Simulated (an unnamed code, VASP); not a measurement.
MgSe in VASP and in the unnamed code

```
CELL_PARAMETERS angstrom
0.01442 2.98380 2.94640
2.98380 0.01442 2.94640
2.99822 2.99822 0.00000
ATOMIC_POSITIONS crystal
Mg 0.00099 0.00099 0.99901
Se 0.24901 0.24901 0.25099
```

Change from the starting cell: strained cell.

Alike in both runs: functional PBEsol; k mesh 6 × 6 × 6; occupations gaussian, width 0.02 eV; no spin polarisation.

The unnamed code relaxed the structure, and its values are those at the end. VASP's run is a single point on that final structure, the one shown.

|  | VASP | unnamed code |
| --- | --- | --- |
| version | VASP 6.6.1 | unnamed code |
| potentials or method | VASP PAW PBE potentials, release 64 (Mg, Se), cutoff 600 eV | scalar-relativistic, plane waves, PAW |
| valence electrons in the cell | 8 | 26 |

VASP gave:

```
gap on the k mesh at the Fermi level (eV) : 2.49
least direct gap on the mesh (eV)         : 2.49
pressure (GPa)                            : -0.1
```

**Question.** What did the unnamed code give for the same quantities?

**Answer.** gap on the k mesh at the Fermi level (eV): 2.48; least direct gap on the mesh (eV): 2.48; pressure (GPa): -0.1.

VASP's potentials were made for PBE, not for PBEsol, and the unnamed code warns of the same on its side. VASP's potentials hold 8 valence electrons a cell and the unnamed code's 26, so a difference there can come from the potentials and not from the codes. The unnamed code's warnings: stress scf threshold loose.

Time and hardware:

|  | VASP | unnamed code |
| --- | --- | --- |
| wall time | not given | 1.7 s |
| run on | 1 core | 4 threads |
| processor | Intel Xeon 6975P-C (Granite Rapids) | Intel Xeon 6975P-C (Granite Rapids) |
| launch command | `mpirun -np 1 vasp_std > vasp.out` | `dft run input.yaml --threads 4 --pin off --max-ram 10240MiB --backend cpu --events-out ev --progress --plain --runs-dir out` |

Each run was timed once on a shared host, so it is rough. The unnamed code's time covers its whole relaxation, of 2 steps. The unnamed code was a development build. These times show the scale of the cost.
